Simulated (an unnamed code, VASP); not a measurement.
**CsBr: VASP beside the unnamed code**

The input POSCAR:

```
CsBr
1.0
    4.3511516600      0.0000000000      0.0000000000
    0.0000000000      4.3511516600      0.0000000000
    0.0000000000      0.0000000000      4.3511516600
Cs Br
1 1
Direct
    0.0000000000      0.0000000000      0.0000000000
    0.5000000000      0.5000000000      0.5000000000
```

File INCAR.step1:

```
ALGO = Normal ; EDIFF = 1E-5
EDIFFG = -0.01 ; ENCUT = 500
GGA = PE ; GGA_COMPAT = False
IBRION = 2 ; ISMEAR = -1
LASPH = True ; LCHARG = False
LREAL = False ; LWAVE = True
NELM = 120 ; NELMIN = 4
NSW = 100 ; PREC = Accurate
SIGMA = 0.02
```

Contents of INCAR.step2:

```
ALGO = Normal ; EDIFF = 1E-7
EDIFFG = -0.01 ; ENCUT = 500
GGA_COMPAT = False ; IBRION = 2
ISIF = 2 ; ISMEAR = -1
ISTART = 1 ; LASPH = True
LCHARG = False ; LMIXTAU = True
LREAL = False ; LWAVE = False
METAGGA = R2SCAN ; NELM = 120
NELMIN = 4 ; NSW = 50
PREC = Accurate ; SIGMA = 0.02
```

The input KPOINTS:

```
k-points
0
Gamma
  8 8 8
```

Input for the unnamed code:

```yaml
crystal:
  lattice:
    - [4.35115166, 0.0, 0.0]
    - [0.0, 4.35115166, 0.0]
    - [0.0, 0.0, 4.35115166]
  atoms:
    - { symbol: Cs, position: [0.0, 0.0, 0.0] }
    - { symbol: Br, position: [0.5, 0.5, 0.5] }
  symmetry: { tolerance: 0.0003 }
hamiltonian:
  xc: r2scan
  pseudopotentials: { kind: paw, paw: { folder: soft_1 } }
basis:
  ecutwfc: 500
magnetization:
  spin_polarized: false
scf:
  occupations: { method: fermi_dirac, width: 0.02 }
kpoints:
  mp_grid: { grid: [8, 8, 8], shift: [0, 0, 0] }
  band_path:
    path:
      - [0.0, 0.0, 0.0]
      - [0.0, 0.5, 0.0]
      - [0.5, 0.5, 0.0]
      - [0.0, 0.0, 0.0]
      - [0.5, 0.5, 0.5]
      - [0.0, 0.5, 0.0]
      - [0.5, 0.5, 0.5]
      - [0.5, 0.5, 0.0]
    npoints: 10
output:
  forces: true
  stress: true
  eigenvalues: true
  write_potential: true
  elf: true
  volumetric_format: npy
  dos: { e_range: [-12, 8], de: 0.05 }
relax:
  max_steps: 30
```

Alike in both runs: task relaxation of the atoms; functional r2SCAN; k mesh 8 × 8 × 8; occupations fermi-dirac, width 0.02 eV; no spin polarisation.

|  | VASP | unnamed code |
| --- | --- | --- |
| version | VASP 6.6.1 | unnamed code |
| potentials or method | VASP PAW PBE potentials, release 64 (Cs_sv, Br) | PAW plane waves |
| plane-wave cutoff (eV) | 500 | 500 |
| valence electrons in the cell | 16 | 16 |

The unnamed code gave:

```
gap on the k mesh at the Fermi level, each at its own relaxed structure (eV) : 5.10
```

Q: Which values does VASP return?

A: gap on the k mesh at the Fermi level, each at its own relaxed structure (eV): 5.09.

VASP's potentials were made for PBE, not for r2SCAN. The unnamed code's warnings: stress scf threshold loose.

Neither program's run includes spin-orbit coupling. Noted on VASP's run: the relaxation stopped at its first step, so nothing moved.

Run times:

|  | VASP | unnamed code |
| --- | --- | --- |
| wall time | not given | 4.7 s |
| run on | 1 core | 2 threads |
| processor | Intel Xeon 6975P-C (Granite Rapids) | Intel Xeon Platinum 8488C (Sapphire Rapids) |
| launch command | `mpirun -np 1 vasp_std > vasp.out` | `dft run input.yaml --threads 2 --pin off --max-ram 5632MiB --backend cpu --events-out ev --progress --plain --runs-dir out` |

Each time is that of a single run on a host shared with other jobs, which can slow it. The unnamed code's time covers its whole relaxation. The unnamed code was a development build. These times show the scale of the cost.
